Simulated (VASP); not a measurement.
# N (Cm) in VASP: single point with r2SCAN

Aim: the single point of N with r2SCAN.

Everything below comes from runs of VASP 6.6.1. Logs are shortened: lines on timing, memory, paths and dates and some standing lists are left out, and cuts for length are marked.

## 1. The cell of the first run

It takes space group Cm (No. 8, monoclinic). The conventional cell has a = 5.776 Å, b = 5.776 Å, c = 5.346 Å, α = 90.00°, β = 90.00°, γ = 90.00°. N (site symmetry 1) has 1 N at 1.11 Å within 1.5 Å. N (site symmetry m) has 1 N at 1.11 Å within 1.5 Å. N (site symmetry m) has 1 N at 1.11 Å within 1.5 Å.

## 2. Single point, r2SCAN

Contents of POSCAR:

```
N
1.0
    4.0840620000      0.0000000000      0.0000000000
    0.0000000000      4.0840620000      0.0000000000
    0.0000000000      0.0000000000      5.3459130000
N
4
Direct
    0.9042750000      0.9042750000      0.0000000000
    0.5957250000      0.4042750000      0.5000000000
    0.0957250000      0.0957250000      0.0000000000
    0.4042750000      0.5957250000      0.5050000000
```

Contents of INCAR.step1:

```
PREC = Accurate
ENCUT = 1460
ISMEAR = 0
SIGMA = 0.01
LREAL = False
LASPH = True
NELM = 120
NBANDS = 18
GGA = PE
ALGO = Normal
EDIFF = 1E-5
LWAVE = True
LCHARG = False
GGA_COMPAT = False
```

Contents of INCAR.step2:

```
PREC = Accurate
ENCUT = 1460
EDIFF = 1E-6
ISMEAR = 0
SIGMA = 0.01
LREAL = False
LASPH = True
NELM = 120
ALGO = Normal
ISIF = 2
LWAVE = False
LCHARG = True
METAGGA = R2SCAN
LMIXTAU = True
LELF = True
LVHAR = True
NBANDS = 18
ISTART = 1
GGA_COMPAT = False
```

Contents of KPOINTS:

```
regular mesh
0
Gamma
  3 3 2
```

Potentials or basis: VASP PAW PBE potentials, release 64 (N_h).

Launch:

```console
cat potpaw_PBE.64/N_h/POTCAR > POTCAR
cp INCAR.step1 INCAR
mpirun -np 1 vasp_std > vasp.out
cp INCAR.step2 INCAR
mpirun -np 1 vasp_std > vasp.out
```

OUTCAR:

```text
PREC = Accurate
   ENCUT = 1460
   EDIFF = 1E-6
   ISMEAR = 0
   LREAL = False
   LASPH = True
   NELM = 120
   ISIF = 2
   METAGGA = R2SCAN
   ISTART = 1

 ion  position               nearest neighbor table
   1  0.904  0.904  0.000-   3 1.11
   2  0.596  0.404  0.500-   4 1.11
   3  0.096  0.096  0.000-   1 1.11
   4  0.404  0.596  0.505-   2 1.11

  LATTYP: Found a simple tetragonal cell.
 ALAT       =     4.0840620000
 C/A-ratio  =     1.3089695994

  Lattice vectors:

 A1 = (   4.0840620000,   0.0000000000,   0.0000000000)
 A2 = (   0.0000000000,   4.0840620000,   0.0000000000)
 A3 = (   0.0000000000,   0.0000000000,   5.3459130000)

Analysis of symmetry for initial positions (statically):
=====================================================================
 Subroutine PRICEL returns:
 Original cell was already a primitive cell.

 Routine SETGRP: Setting up the symmetry group for a
 simple tetragonal supercell.

 Subroutine GETGRP returns: Found  2 space group operations
 (whereof  2 operations were pure point group operations)
 out of a pool of 16 trial point group operations.

The static configuration has the point symmetry C_1h.

Analysis of symmetry for dynamics (positions and initial velocities):
=====================================================================
 Subroutine PRICEL returns:
 Original cell was already a primitive cell.

 Routine SETGRP: Setting up the symmetry group for a
 simple tetragonal supercell.

 Subroutine GETGRP returns: Found  2 space group operations
 (whereof  2 operations were pure point group operations)
 out of a pool of 16 trial point group operations.

The dynamic configuration has the point symmetry C_1h.

 Subroutine INISYM returns: Found  2 space group operations
 (whereof  2 operations are pure point group operations),
 and found     1 'primitive' translations

----------------------------------------------------------------------------------------

                                     Primitive cell

  volume of cell :      89.1675

  direct lattice vectors                    reciprocal lattice vectors
     4.084062000  0.000000000  0.000000000     0.244854265  0.000000000  0.000000000
     0.000000000  4.084062000  0.000000000     0.000000000  0.244854265  0.000000000
     0.000000000  0.000000000  5.345913000     0.000000000  0.000000000  0.187058787

  length of vectors
     4.084062000  4.084062000  5.345913000     0.244854265  0.244854265  0.187058787

  position of ions in fractional coordinates (direct lattice)
     0.904275000  0.904275000  0.000000000
     0.595725000  0.404275000  0.500000000
     0.095725000  0.095725000  0.000000000
     0.404275000  0.595725000  0.505000000

  ion indices of the primitive-cell ions
   primitive index   ion index
                 1           1
                 2           2
                 3           3
                 4           4

----------------------------------------------------------------------------------------

 KPOINTS: regular mesh

Automatic generation of k-mesh.
 Grid dimensions read from file:
 generate k-points for:    3    3    2

 Generating k-lattice:

  Cartesian coordinates                     Fractional coordinates (reciprocal lattice)
     0.081618088  0.000000000  0.000000000     0.333333333  0.000000000  0.000000000
     0.000000000  0.081618088  0.000000000     0.000000000  0.333333333  0.000000000
     0.000000000  0.000000000  0.093529393     0.000000000  0.000000000  0.500000000

  Length of vectors
     0.081618088  0.081618088  0.093529393

  Shift w.r.t. Gamma in fractional coordinates (k-lattice)
     0.000000000  0.000000000  0.000000000

 Subroutine IBZKPT returns following result:
 ===========================================

 Found      8 irreducible k-points:

 Following reciprocal coordinates:
            Coordinates               Weight
  0.000000  0.000000  0.000000      1.000000
  0.333333  0.000000  0.000000      4.000000
  0.333333  0.333333  0.000000      2.000000
 -0.333333  0.333333  0.000000      2.000000
  0.000000  0.000000  0.500000      1.000000
  0.333333  0.000000  0.500000      4.000000
  0.333333  0.333333  0.500000      2.000000
 -0.333333  0.333333  0.500000      2.000000
   k-points           NKPTS =      8   k-points in BZ     NKDIM =      8   number of bands    NBANDS=     18
   number of dos      NEDOS =    301   number of ions     NIONS =      4
   total plane-waves  NPLWV = 204120
   dimension x,y,z NGX =    54 NGY =   54 NGZ =   70
   dimension x,y,z NGXF=   108 NGYF=  108 NGZF=  140
   ions per type =               4
   NGX,Y,Z   is equivalent  to a cutoff of  21.98, 21.98, 21.77 a.u.
   NGXF,Y,Z  is equivalent  to a cutoff of  43.96, 43.96, 43.54 a.u.
 SYSTEM =  unknown system
   PREC   = accura    normal or accurate (medium, high low for compatibility)
   ISTART =      1    job   : 0-new  1-cont  2-samecut
   ICHARG =      0    charge: 1-file 2-atom 10-const
   ISPIN  =      1    spin polarized calculation?
   LNONCOLLINEAR =      F non collinear calculations
   LSORBIT =      F    spin-orbit coupling
   LASPH  =      T    aspherical Exc in radial PAW
   ENCUT  = 1460.0 eV 107.31 Ry   10.36 a.u.  12.72 12.72 16.66*2*pi/ulx,y,z
   NELM   =    120;   NELMIN=  2; NELMDL=  0     # of ELM steps
   EDIFF  = 0.1E-05   stopping-criterion for ELM
   LREAL  =      F    real-space projection
   EDIFFG = 0.1E-04   stopping-criterion for IOM
   NSW    =      0    number of steps for IOM
   IBRION =     -1    ionic relax: 0-MD 1-quasi-New 2-CG
   NFREE  =      0    steps in history (QN), initial steepest desc. (CG)
   ISIF   =      2    stress and relaxation
   ISYM   =      2    0-nonsym 1-usesym 2-fastsym
   POTIM  = 0.5000    time-step for ionic-motion
   TEBEG  =    0.0;   TEEND  =   0.0 temperature during run
   PSTRESS=    0.0 pullay stress
   NELECT =      20.0000    total number of electrons
   NUPDOWN=      -1.0000    fix difference up-down
   EMIN   =  10.00;   EMAX   =-10.00  energy-range for DOS
   EFERMI =   0.00;   METHOD = LEGACY
   ISMEAR =     0;   SIGMA  =   0.01  broadening in eV -4-tet -1-fermi 0-gaus
   EFERMI_NEDOS =   21; number of points for ismear=-14 and -15
   IALGO  =     38    algorithm
   IMIX   =      4    mixing-type and parameters
     AMIX     =   0.40;   BMIX     =  1.00
     AMIX_MAG =   1.60;   BMIX_MAG =  1.00
  volume/ion in A,a.u.               =      22.29       150.43
  Fermi-wavevector in a.u.,A,eV,Ry     =   0.994678  1.879669 13.461399  0.989385
  Thomas-Fermi vector in A             =   2.126646
   LORBIT       =      0    0 simple, 1 ext, 2 COOP (PROOUT), +10 PAW based schemes
   METAGGA = R2SCAN    functional components
   LHFCALC =     F    Hartree Fock is set to
   AEXX    =    0.0000 exact exchange contribution
   IVDW    =     0    specifies the selected vdW correction
   LEPSILON=     F    determine dielectric tensor
   LRPA    =     F    only Hartree local field effects (RPA)
 non-spin polarized calculation
 Gauss-broadening in eV      SIGMA  =   0.01
  energy-cutoff  :     1460.00
  volume of cell :       89.17
 maximum number of plane-waves:     11328
 NGX is ok and might be reduce to    54

 number of electron      20.0000000 magnetization

 Free energy of the ion-electron system (eV)
  ---------------------------------------------------
  ext. energy  EPLUGINS =         0.00000000
  ---------------------------------------------------
  free energy    TOTEN  =       -36.89054311 eV

  energy without entropy =      -36.89054311  energy(sigma->0) =      -36.89054311

 E-fermi :  -6.6129     XC(G=0):  -6.6510

 val. band max:       -6.7520181190   @ k =  -0.3333   0.3333   0.0000
 cond. band min:       0.9105033291   @ k =   0.0000   0.0000   0.0000
 fundamental gap:      7.6625214481
 Fermi energy:        -6.6128761948

 k-point     1 :       0.0000    0.0000    0.0000
  band No.  band energies     occupation
      1     -25.7791      2.00000
      2     -25.7126      2.00000
      3     -10.3997      2.00000
      4     -10.3968      2.00000
      5      -8.5122      2.00000
      6      -7.9303      2.00000
[... 10 lines left out ...]
     17       8.6370      0.00000
     18      12.4832      0.00000

 k-point     2 :       0.3333    0.0000    0.0000
  band No.  band energies     occupation
      1     -25.7529      2.00000
      2     -25.7193      2.00000
      3     -10.5745      2.00000
      4     -10.5702      2.00000
      5      -8.3185      2.00000
      6      -8.1774      2.00000
[... 10 lines left out ...]
     17       9.3109      0.00000
     18      10.4141      0.00000

 k-point     3 :       0.3333    0.3333    0.0000
  band No.  band energies     occupation
      1     -25.7351      2.00000
      2     -25.7178      2.00000
      3     -10.7105      2.00000
      4     -10.6965      2.00000
      5      -8.2853      2.00000
      6      -8.2133      2.00000
[... 10 lines left out ...]
     17       9.3435      0.00000
     18       9.3951      0.00000

 k-point     4 :      -0.3333    0.3333    0.0000
  band No.  band energies     occupation
      1     -25.7351      2.00000
      2     -25.7178      2.00000
      3     -10.7131      2.00000
      4     -10.6940      2.00000
      5      -8.2875      2.00000
      6      -8.2108      2.00000
[... 10 lines left out ...]
     17       9.3422      0.00000
     18       9.3959      0.00000

 k-point     5 :       0.0000    0.0000    0.5000
  band No.  band energies     occupation
      1     -25.7482      2.00000
      2     -25.7432      2.00000
      3     -10.3923      2.00000
      4     -10.3894      2.00000
      5      -8.3588      2.00000
      6      -8.3506      2.00000
[... 10 lines left out ...]
     17      10.9350      0.00000
     18      10.9760      0.00000

 k-point     6 :       0.3333    0.0000    0.5000
  band No.  band energies     occupation
      1     -25.7382      2.00000
      2     -25.7334      2.00000
      3     -10.5903      2.00000
      4     -10.5759      2.00000
      5      -8.3127      2.00000
      6      -8.3010      2.00000
[... 10 lines left out ...]
     17       9.5791      0.00000
     18       9.6443      0.00000

 k-point     7 :       0.3333    0.3333    0.5000
  band No.  band energies     occupation
      1     -25.7285      2.00000
      2     -25.7238      2.00000
      3     -10.7122      2.00000
      4     -10.6781      2.00000
      5      -8.4380      2.00000
      6      -8.2442      2.00000
[... 10 lines left out ...]
     17       9.2238      0.00000
     18       9.7664      0.00000

 k-point     8 :      -0.3333    0.3333    0.5000
  band No.  band energies     occupation
      1     -25.7286      2.00000
      2     -25.7238      2.00000
      3     -10.7136      2.00000
      4     -10.6767      2.00000
      5      -8.4385      2.00000
      6      -8.2419      2.00000
[... 10 lines left out ...]
     17       9.2201      0.00000
     18       9.7730      0.00000

------------------------ aborting loop because EDIFF is reached ----------------------------------------

  FORCE on cell =-STRESS in cart. coord.  units (eV):
  Direction    XX          YY          ZZ          XY          YZ          ZX
  --------------------------------------------------------------------------------------
  -------------------------------------------------------------------------------------
  Total       -2.0832991     -2.0832991     -0.0231866      0.0243953     -0.0323178      0.0323166
  in kB      -37.4330885    -37.4330885     -0.4166209      0.4383388     -0.5806922      0.5806702
  external PRESSURE =     -25.0942660 kB  Pullay stress =       0.0000000 kB

 VOLUME and BASIS-vectors are now :
 -----------------------------------------------------------------------------
  energy-cutoff  :     1460.00
  volume of cell :       89.17
      direct lattice vectors                 reciprocal lattice vectors
     4.084062000  0.000000000  0.000000000     0.244854265  0.000000000  0.000000000
     0.000000000  4.084062000  0.000000000     0.000000000  0.244854265  0.000000000
     0.000000000  0.000000000  5.345913000     0.000000000  0.000000000  0.187058787

 POSITION                                       TOTAL-FORCE (eV/Angst)
 -----------------------------------------------------------------------------------
      3.69312      3.69312      0.00000         1.315096      1.315162      0.001965
      2.43298      1.65108      2.67296        -1.346339      1.346339      0.045623
      0.39095      0.39095      0.00000        -1.315162     -1.315096      0.001965
      1.65108      2.43298      2.69969         1.346405     -1.346405     -0.049552
 -----------------------------------------------------------------------------------
    total drift:                               -0.000006      0.000006      0.000148

  FREE ENERGIE OF THE ION-ELECTRON SYSTEM (eV)
  ---------------------------------------------------
  free  energy   TOTEN  =       -36.8905431102 eV

  energy  without entropy=      -36.8905431102  energy(sigma->0) =      -36.89054311
```

Wall time 2.3 min (1 thread of Intel Xeon 6975P-C (Granite Rapids), shared host); peak memory 0.5 GiB.

What came out:

| Quantity | Value |
| --- | --- |
| Free energy | -36.8905 eV |
| Pressure | -2.5 GPa |
| Largest force | 1.905 eV/Å |
| Band gap on the k mesh | 7.66 eV (least direct gap 7.81 eV) |

Forces on the atoms (eV/Å):
```
N    1.315  1.315  0.002
N   -1.346  1.346  0.046
N   -1.315 -1.315  0.002
N    1.346 -1.346 -0.050
```

Stress tensor (GPa, compression positive):
```
-3.74  0.04  0.06
 0.04 -3.74 -0.06
 0.06 -0.06 -0.04
```

Caveat: the k points lie up to 0.59 Å⁻¹ apart; the PAW data sets were made with another functional, which shifts forces and pressure a little. A k mesh can miss the band edges.
